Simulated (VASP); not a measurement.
# W14Se27 (a cell with a defect) in VASP: notebook

The runs below take W14Se27 (a cell with a defect) through relaxation of the atoms, single point, with PBE+D3(BJ).

Everything below comes from runs of VASP 6.6.1. Logs are shortened: lines on timing, memory, paths and dates and some standing lists are left out, and cuts for length are marked.

**1. The cell of the first run**

The cell holds a defect, 41 atoms: a = 8.676 Å, b = 8.676 Å, c = 12.793 Å, α = 90.00°, β = 90.00°, γ = 120.00°.

**2. Relaxation of the atoms, PBE+D3(BJ) (atoms taken out)**

INCAR reads:

```
PREC = Accurate
ENCUT = 520
EDIFF = 1E-7
ISMEAR = 0
SIGMA = 0.01
LREAL = Auto
LASPH = True
NELM = 100
ALGO = Normal
ISIF = 2
LWAVE = False
LCHARG = False
GGA = PE
IVDW = 12
IBRION = 2
NSW = 65
EDIFFG = -0.025
NELECT = 356.0
LUSENCCL = False
```

KPOINTS reads:

```
Automatic mesh
0
Gamma
  2 2 2
```

POSCAR reads:

```
W14Se27
1.0
    1.6395202770     -8.5191972597      0.0000000000
    6.5580811083      5.6794648397      0.0000000000
    0.0000000000      0.0000000000     12.7928245273
W Se
14 27
Direct
    0.8896579770      0.5126783653      0.2474839067
    0.4873216347      0.3769796116      0.2474839067
    0.0461814657      0.2393231638      0.2510102159
    0.7606768362      0.8068583020      0.2510102159
    0.3333333333      0.6666666667      0.2530620695
    0.6230203884      0.1103420230      0.2474839067
    0.1931416980      0.9538185343      0.2510102159
    0.6666666667      0.3333333333      0.7506565813
    0.2380791944      0.1902742789      0.7500551709
    0.8097257211      0.0478049156      0.7500551709
    0.5241794549      0.6187904638      0.7500672862
    0.0946110089      0.4758205451      0.7500672862
    0.3812095362      0.9053889911      0.7500672862
    0.9521950844      0.7619208056      0.7500551709
    0.2464280966      0.1938704126      0.3807348680
    0.8061295874      0.0525576840      0.3807348680
    0.5261607556      0.6098580909      0.3815648063
    0.0836973353      0.4738392444      0.3815648063
    0.3901419091      0.9163026647      0.3815648063
    0.9474423160      0.7535719034      0.3807348680
    0.9050369615      0.5241977483      0.8817605006
    0.4758022517      0.3808392133      0.8817605006
    0.0477921284      0.2380550703      0.8817170815
    0.7619449297      0.8097370581      0.8817170815
    0.3333333333      0.6666666667      0.8812954419
    0.6191607867      0.0949630385      0.8817605006
    0.1902629419      0.9522078716      0.8817170815
    0.6666666667      0.3333333333      0.1091772257
    0.2402303861      0.1930541227      0.1198073438
    0.8069458773      0.0471762634      0.1198073438
    0.5211081745      0.6153267616      0.1206134820
    0.0942185872      0.4788918255      0.1206134820
    0.3846732384      0.9057814128      0.1206134820
    0.9528237366      0.7597696139      0.1198073438
    0.9040835452      0.5234745177      0.6186577301
    0.4765254823      0.3806090275      0.6186577301
    0.0477959719      0.2381534004      0.6183437925
    0.7618465996      0.8096425715      0.6183437925
    0.3333333333      0.6666666667      0.6186843393
    0.6193909725      0.0959164548      0.6186577301
    0.1903574285      0.9522040281      0.6183437925
```

Potentials or basis: VASP PAW PBE potentials, release 64 (W_sv, Se).

The run is started by

```sh
cat potpaw_PBE.64/W_sv/POTCAR potpaw_PBE.64/Se/POTCAR > POTCAR
mpirun -np 1 vasp_std > vasp.out
```

OUTCAR:

```text
PREC = Accurate
   ENCUT = 520
   EDIFF = 1E-7
   ISMEAR = 0
   LREAL = Auto
   LASPH = True
   NELM = 100
   ISIF = 2
   GGA = PE
   IVDW = 12
   IBRION = 2
   NSW = 65
   EDIFFG = -0.025
   NELECT = 356.0
 IVDW          = 12

 ion  position               nearest neighbor table
   1  0.890  0.513  0.247-  28 2.51  34 2.53  32 2.53  18 2.54  20 2.55   2 3.08   6 3.08   4 3.26
                             3 3.27   5 3.39   7 3.39
   2  0.487  0.377  0.247-  28 2.51  29 2.53  31 2.53  17 2.54  15 2.55   6 3.08   1 3.08   7 3.26
                             4 3.27   5 3.39   3 3.39
   3  0.046  0.239  0.251-  16 2.52  18 2.52  32 2.53  30 2.54  29 2.55  15 2.57   6 3.26   1 3.27
                             5 3.27   7 3.30   4 3.30   2 3.39
   4  0.761  0.807  0.251-  20 2.52  17 2.52  31 2.53  34 2.54  30 2.55  16 2.57   1 3.26   2 3.27
                             5 3.27   7 3.30   3 3.30   6 3.39
   5  0.333  0.667  0.253-  33 2.54  32 2.54  31 2.54  19 2.56  18 2.56  17 2.56   7 3.27   4 3.27
                             3 3.27   1 3.39   6 3.39   2 3.39
   6  0.623  0.110  0.247-  28 2.51  30 2.53  33 2.53  19 2.54  16 2.55   2 3.08   1 3.08   3 3.26
                             7 3.27   5 3.39   4 3.39
   7  0.193  0.954  0.251-  15 2.52  19 2.52  33 2.53  29 2.54  34 2.55  20 2.57   2 3.26   6 3.27
                             5 3.27   3 3.30   4 3.30   1 3.39
   8  0.667  0.333  0.751-  26 2.53  21 2.53  22 2.53  40 2.53  35 2.53  36 2.53  12 3.27  13 3.27
                            11 3.27  10 3.28  14 3.28   9 3.28
   9  0.238  0.190  0.750-  36 2.53  22 2.53  27 2.53  23 2.53  41 2.53  37 2.53  13 3.27  10 3.28
[... 36 lines left out ...]
  40  0.619  0.096  0.619-  13 2.53  10 2.53   8 2.53
  41  0.190  0.952  0.618-  13 2.53   9 2.53  14 2.53

  LATTYP: Found a hexagonal cell.
 ALAT       =     8.6755258451
 C/A-ratio  =     1.4745877951

  Lattice vectors:

 A1 = (   1.6395202770,  -8.5191972597,   0.0000000000)
 A2 = (   6.5580811083,   5.6794648397,   0.0000000000)
 A3 = (   0.0000000000,   0.0000000000,  12.7928245273)

Analysis of symmetry for initial positions (statically):
=====================================================================
 Subroutine PRICEL returns:
 Original cell was already a primitive cell.

 Routine SETGRP: Setting up the symmetry group for a
 hexagonal supercell.

 Subroutine GETGRP returns: Found  3 space group operations
 (whereof  3 operations were pure point group operations)
 out of a pool of 24 trial point group operations.

The static configuration has the point symmetry C_3 .

Analysis of symmetry for dynamics (positions and initial velocities):
=====================================================================
 Subroutine PRICEL returns:
 Original cell was already a primitive cell.

 Routine SETGRP: Setting up the symmetry group for a
 hexagonal supercell.

 Subroutine GETGRP returns: Found  3 space group operations
 (whereof  3 operations were pure point group operations)
 out of a pool of 24 trial point group operations.

The dynamic configuration has the point symmetry C_3 .

[... 147 lines left out ...]
   ISTART =      0    job   : 0-new  1-cont  2-samecut
   ICHARG =      2    charge: 1-file 2-atom 10-const
   ISPIN  =      1    spin polarized calculation?
   LNONCOLLINEAR =      F non collinear calculations
   LSORBIT =      F    spin-orbit coupling
   LASPH  =      T    aspherical Exc in radial PAW
   ENCUT  =  520.0 eV  38.22 Ry    6.18 a.u.  16.13 16.13 23.79*2*pi/ulx,y,z
   NELM   =    100;   NELMIN=  2; NELMDL= -5     # of ELM steps
   EDIFF  = 0.1E-06   stopping-criterion for ELM
   LREAL  =      T    real-space projection
   EDIFFG = -.3E-01   stopping-criterion for IOM
   NSW    =     65    number of steps for IOM
   IBRION =      2    ionic relax: 0-MD 1-quasi-New 2-CG
   NFREE  =      1    steps in history (QN), initial steepest desc. (CG)
   ISIF   =      2    stress and relaxation
   ISYM   =      2    0-nonsym 1-usesym 2-fastsym
   POTIM  = 0.5000    time-step for ionic-motion
   TEBEG  =    0.0;   TEEND  =   0.0 temperature during run
   PSTRESS=    0.0 pullay stress
   NELECT =     356.0000    total number of electrons
   NUPDOWN=      -1.0000    fix difference up-down
   EMIN   =  10.00;   EMAX   =-10.00  energy-range for DOS
   EFERMI =   0.00;   METHOD = LEGACY
   ISMEAR =     0;   SIGMA  =   0.01  broadening in eV -4-tet -1-fermi 0-gaus
   EFERMI_NEDOS =   21; number of points for ismear=-14 and -15
   IALGO  =     38    algorithm
   IMIX   =      4    mixing-type and parameters
     AMIX     =   0.40;   BMIX     =  1.00
     AMIX_MAG =   1.60;   BMIX_MAG =  1.00
  volume/ion in A,a.u.               =      20.34       137.25
  Fermi-wavevector in a.u.,A,eV,Ry     =   1.232713  2.329490 20.675155  1.519581
  Thomas-Fermi vector in A             =   2.367472
   LORBIT       =      0    0 simple, 1 ext, 2 COOP (PROOUT), +10 PAW based schemes
   GGA     = PE    functional components
   LHFCALC =     F    Hartree Fock is set to
   AEXX    =    0.0000 exact exchange contribution
   IVDW    =    12    specifies the selected vdW correction
   LEPSILON=     F    determine dielectric tensor
   LRPA    =     F    only Hartree local field effects (RPA)
 conjugate gradient relaxation of ions
 non-spin polarized calculation
 Gauss-broadening in eV      SIGMA  =   0.01
  energy-cutoff  :      520.00
  volume of cell :      833.85
 maximum number of plane-waves:     22504
 NGX is ok and might be reduce to    70

--------------------------------------- Ionic step        1  -------------------------------------------

 number of electron     355.9999990 magnetization

 Free energy of the ion-electron system (eV)
  ---------------------------------------------------
  ext. energy  EPLUGINS =         0.00000000
  ---------------------------------------------------
  free energy    TOTEN  =      -307.39604665 eV

  energy without entropy =     -307.39344814  energy(sigma->0) =     -307.39474739

------------------------ aborting loop because EDIFF is reached ----------------------------------------

 Edisp (eV)  -19.03813

 E6    (eV) :   -10.5332
[... 396 lines left out ...]
--------------------------------------- Ionic step        6  -------------------------------------------

 number of electron     356.0000000 magnetization

 Free energy of the ion-electron system (eV)
  ---------------------------------------------------
  ext. energy  EPLUGINS =         0.00000000
  ---------------------------------------------------
  free energy    TOTEN  =      -307.40348838 eV

  energy without entropy =     -307.40138396  energy(sigma->0) =     -307.40243617

 E-fermi :   5.7066     XC(G=0): -10.7282

 val. band max:        5.6940645043   @ k =   0.0000   0.0000   0.0000
 cond. band min:       5.7093584163   @ k =   0.5000   0.0000   0.0000
 fundamental gap:      0.0152939121
 Fermi energy:         5.7065610425

 k-point     1 :       0.0000    0.0000    0.0000
  band No.  band energies     occupation
      1     -68.2141      2.00000
      2     -68.2096      2.00000
      3     -68.2096      2.00000
      4     -68.1926      2.00000
      5     -68.1896      2.00000
      6     -68.1832      2.00000
[... 761 lines left out ...]
    189       8.0079      0.00000
    190       8.0182      0.00000
 [bands above 190 left out]

------------------------ aborting loop because EDIFF is reached ----------------------------------------

 Edisp (eV)  -19.03903

 E6    (eV) :   -10.5337
[... 66 lines left out ...]
  FREE ENERGIE OF THE ION-ELECTRON SYSTEM (eV)
  ---------------------------------------------------
  free  energy   TOTEN  =      -326.4425189329 eV

  energy  without entropy=     -326.4404145168  energy(sigma->0) =     -326.44146672

 reached required accuracy - stopping structural energy minimisation
```

OSZICAR:

```text
N       E                     dE             d eps       ncg     rms          rms(c)
DAV:   1     0.397707762325E+04    0.39771E+04   -0.18645E+05  1928   0.164E+03
DAV:   2     0.186164599613E+02   -0.39585E+04   -0.38448E+04  1984   0.449E+02
DAV:   3    -0.307521981755E+03   -0.32614E+03   -0.31821E+03  2032   0.120E+02
DAV:   4    -0.320944446382E+03   -0.13422E+02   -0.13271E+02  1992   0.228E+01
[... 64 lines left out ...]
DAV:   3    -0.307403491617E+03    0.10605E-05   -0.11282E-04  2144   0.286E-02    0.145E-02
DAV:   4    -0.307403489994E+03    0.16232E-05   -0.16729E-05  2144   0.118E-02    0.109E-02
DAV:   5    -0.307403488560E+03    0.14335E-05   -0.10448E-05  2144   0.806E-03    0.591E-03
DAV:   6    -0.307403488455E+03    0.10522E-06   -0.28797E-06  2016   0.409E-03    0.330E-03
DAV:   7    -0.307403488378E+03    0.77125E-07   -0.48957E-07  1888   0.310E-03
   6 F= -.32644252E+03 E0= -.32644147E+03  d E =-.244386E-03
```

It took 17 min on 1 × NVIDIA H100 80GB with 1 thread of AMD EPYC 7R13 (Zen 3), shared host; peak memory 1.9 GiB.

Results:

- Free energy: -326.4425 eV
- Energy gained by relaxing: 0.2 meV/atom
- Ionic steps: 6
- Largest force after relaxing: 0.019 eV/Å
- Dispersion energy per atom: -0.464 eV

Forces in eV/Å, atoms in the order of the input:
```
W   -0.006  0.006  0.002
W   -0.002 -0.009  0.002
W   -0.009 -0.006  0.004
W    0.010 -0.005  0.004
W    0.000  0.000  0.011
W    0.008  0.003  0.002
W   -0.001  0.011  0.004
W    0.000  0.000 -0.002
W   -0.005  0.005 -0.001
W   -0.001 -0.007 -0.001
W    0.008  0.009 -0.001
W    0.004 -0.011 -0.001
W   -0.012  0.002 -0.001
W    0.007  0.002 -0.001
Se   0.005 -0.008  0.001
Se   0.005  0.008  0.001
Se  -0.001  0.000 -0.008
Se   0.001  0.000 -0.008
Se   0.000 -0.001 -0.008
Se  -0.009  0.000  0.001
Se   0.004 -0.005 -0.009
Se   0.002  0.006 -0.009
Se  -0.001  0.001 -0.003
Se   0.000 -0.001 -0.003
Se   0.000  0.000  0.012
Se  -0.006 -0.001 -0.009
Se   0.001  0.001 -0.003
Se   0.000  0.000 -0.019
Se  -0.002 -0.001  0.005
Se   0.002 -0.001  0.005
Se   0.005 -0.006  0.003
Se  -0.008 -0.002  0.003
Se   0.002  0.008  0.003
Se   0.000  0.002  0.005
Se   0.000 -0.004  0.009
Se   0.004  0.002  0.009
Se   0.000  0.001  0.000
Se  -0.001 -0.001  0.000
Se   0.000  0.000 -0.008
Se  -0.003  0.002  0.009
Se   0.001 -0.001  0.000
```

The path:
```csv
step,energy change (eV),largest force (eV/Å),pressure (GPa)
1,0.0000,0.1177,-4.92
2,-0.0074,0.0705,-5.32
3,-0.0074,0.0678,-5.32
4,-0.0080,0.0418,-5.39
5,-0.0081,0.0320,-5.38
6,-0.0083,0.0188,-5.38
```

Final structure:
```
W Se
1.0
     1.63952   -8.51920    0.00000
     6.55808    5.67946    0.00000
     0.00000    0.00000   12.79282
W Se
14 27
Direct
  0.88918 0.51243 0.24757
  0.48757 0.37675 0.24757
  0.04574 0.23883 0.25105
  0.76117 0.80692 0.25105
  0.33333 0.66667 0.25322
  0.62325 0.11082 0.24757
  0.19308 0.95426 0.25105
  0.66667 0.33333 0.75065
  0.23789 0.19005 0.75004
  0.80995 0.04785 0.75004
  0.52407 0.61903 0.75009
  0.09496 0.47593 0.75009
  0.38097 0.90504 0.75009
  0.95215 0.76211 0.75004
  0.24669 0.19383 0.38117
  0.80617 0.05286 0.38117
  0.52598 0.60984 0.38193
  0.08387 0.47402 0.38193
  0.39016 0.91613 0.38193
  0.94714 0.75331 0.38117
  0.90519 0.52426 0.88211
  0.47574 0.38093 0.88211
  0.04776 0.23810 0.88215
  0.76190 0.80967 0.88215
  0.33333 0.66667 0.88187
  0.61907 0.09481 0.88211
  0.19033 0.95224 0.88215
  0.66667 0.33333 0.10860
  0.24029 0.19302 0.11937
  0.80698 0.04727 0.11937
  0.52123 0.61554 0.12031
  0.09431 0.47877 0.12031
  0.38446 0.90569 0.12031
  0.95273 0.75971 0.11937
  0.90424 0.52349 0.61833
  0.47651 0.38075 0.61833
  0.04778 0.23820 0.61782
  0.76180 0.80958 0.61782
  0.33333 0.66667 0.61815
  0.61925 0.09576 0.61833
  0.19042 0.95222 0.61782
```

Caveat: the k points lie up to 0.42 Å⁻¹ apart; the cell carries a net charge on a neutralising background, which shifts energy and pressure; the cell differs from its parent crystal (atoms taken out); the cell is charged against a uniform background, so pressure and absolute levels hang on convention; spin-orbit coupling is left out, which moves the levels of the heavy elements.

**3. Single point, PBE+D3(BJ) (atoms taken out, then relaxed in part)**

INCAR reads:

```
ALGO = Normal
EDIFF = 1E-6
ENCUT = 520
GGA = PE
ISIF = 2
ISMEAR = 0
IVDW = 12
KPAR = 2
LASPH = T
LCHARG = F
LREAL = Auto
LWAVE = F
NBANDS = 205
NCORE = 2
NELM = 100
PREC = Accurate
SIGMA = 0.01
```

KPOINTS reads:

```
k-points
0
Gamma
  2 2 2
```

POSCAR reads:

```
W14Se27
1.0
    1.6395202770     -8.5191972597      0.0000000000
    6.5580811083      5.6794648397      0.0000000000
    0.0000000000      0.0000000000     12.7928245273
W Se
14 27
Direct
    0.8901529432      0.5127036596      0.2480077145
    0.4872963404      0.3774492836      0.2480077145
    0.0466907815      0.2397829366      0.2513356215
    0.7602170634      0.8069078449      0.2513356215
    0.3333333333      0.6666666667      0.2531684548
    0.6225507164      0.1098470568      0.2480077145
    0.1930921551      0.9533092185      0.2513356215
    0.6666666667      0.3333333333      0.7505521334
    0.2381350618      0.1904360768      0.7496204781
    0.8095639232      0.0476989850      0.7496204781
    0.5238166982      0.6189649479      0.7495693858
    0.0951482497      0.4761833018      0.7495693858
    0.3810350521      0.9048517503      0.7495693858
    0.9523010150      0.7618649382      0.7496204781
    0.2461709374      0.1936129754      0.3811981076
    0.8063870246      0.0525579620      0.3811981076
    0.5259913584      0.6102195581      0.3822841826
    0.0842281997      0.4740086416      0.3822841826
    0.3897804419      0.9157718003      0.3822841826
    0.9474420380      0.7538290626      0.3811981076
    0.9054601406      0.5243496277      0.8815219378
    0.4756503723      0.3811105129      0.8815219378
    0.0477322101      0.2381260271      0.8813681251
    0.7618739729      0.8096061830      0.8813681251
    0.3333333333      0.6666666667      0.8812373022
    0.6188894871      0.0945398594      0.8815219378
    0.1903938170      0.9522677899      0.8813681251
    0.6666666667      0.3333333333      0.1098146795
    0.2404578581      0.1930227531      0.1201947686
    0.8069772469      0.0474351050      0.1201947686
    0.5210609595      0.6152902460      0.1206911982
    0.0942292865      0.4789390405      0.1206911982
    0.3847097540      0.9057707135      0.1206911982
    0.9525648950      0.7595421419      0.1201947686
    0.9036675381      0.5230716086      0.6182209480
    0.4769283914      0.3805959295      0.6182209480
    0.0477001675      0.2381075007      0.6179002778
    0.7618924993      0.8095926667      0.6179002778
    0.3333333333      0.6666666667      0.6178134047
    0.6194040705      0.0963324619      0.6182209480
    0.1904073333      0.9522998325      0.6179002778
```

Potentials or basis: VASP PAW PBE potentials, release 64 (W_sv, Se).

The run is started by

```sh
cat potpaw_PBE.64/W_sv/POTCAR potpaw_PBE.64/Se/POTCAR > POTCAR
mpirun -np 4 vasp_std > vasp.out
```

Run time: 10 min. Hardware: 4 MPI ranks of Oxide Virtual Turin-like, shared host; peak memory 0.64 GiB.

It converged, with:

```
Free energy                : -314.6503 eV
Pressure                   : -0.8 GPa
Largest force              : 0.053 eV/Å
Band gap on the k mesh     : 0.77 eV
Dispersion energy per atom : -0.464 eV
```

Forces on the atoms (eV/Å):
```
W   -0.021  0.012  0.021
W    0.000 -0.024  0.021
W    0.000 -0.001  0.009
W    0.001  0.000  0.009
W    0.000  0.000  0.015
W    0.021  0.012  0.021
W   -0.001  0.001  0.009
W    0.000  0.000  0.001
W    0.000  0.000  0.000
W    0.000  0.000  0.000
W    0.000  0.000  0.000
W    0.000  0.000  0.000
W    0.000  0.000  0.000
W    0.000  0.000  0.000
Se   0.003  0.005  0.039
Se  -0.006  0.000  0.039
Se  -0.001  0.003  0.031
Se   0.003 -0.001  0.031
Se  -0.002 -0.003  0.031
Se   0.003 -0.005  0.039
Se  -0.003  0.001  0.049
Se   0.000 -0.003  0.049
Se  -0.001  0.001  0.049
Se   0.000 -0.001  0.049
Se   0.000  0.000  0.050
Se   0.003  0.002  0.049
Se   0.001  0.001  0.049
Se   0.000  0.000 -0.048
Se  -0.006  0.002 -0.049
Se   0.001 -0.006 -0.049
Se   0.002 -0.001 -0.053
Se  -0.002 -0.001 -0.053
Se   0.000  0.002 -0.053
Se   0.005  0.004 -0.049
Se   0.003  0.000 -0.042
Se  -0.001  0.002 -0.042
Se   0.000  0.002 -0.045
Se  -0.001 -0.001 -0.045
Se   0.000  0.000 -0.044
Se  -0.001 -0.002 -0.042
Se   0.001  0.000 -0.045
```

Stress tensor (GPa, compression positive):
```
-1.43  0.00  0.00
 0.00 -1.43  0.00
 0.00  0.00  0.36
```

Levels at points of the mesh, in eV from the valence-band top:
```
           k point  band 176  band 177  band 178  band 179  band 180  band 181  band 182  band 183
(0.00, 0.00, 0.00)     -0.88     -0.88     -0.54      0.00      0.96      0.96      1.20      1.20
(0.50, 0.00, 0.00)     -0.73     -0.67     -0.51     -0.48      0.77      0.96      1.32      1.37
(0.00, 0.00, 0.50)     -0.88     -0.78     -0.18     -0.14      0.99      0.99      1.40      1.56
(0.50, 0.00, 0.50)     -0.64     -0.61     -0.60     -0.56      0.77      0.99      1.55      1.62
```

Caveat: the cell differs from its parent crystal (atoms taken out, then relaxed in part); spin-orbit coupling is left out, which moves the levels of the heavy elements.
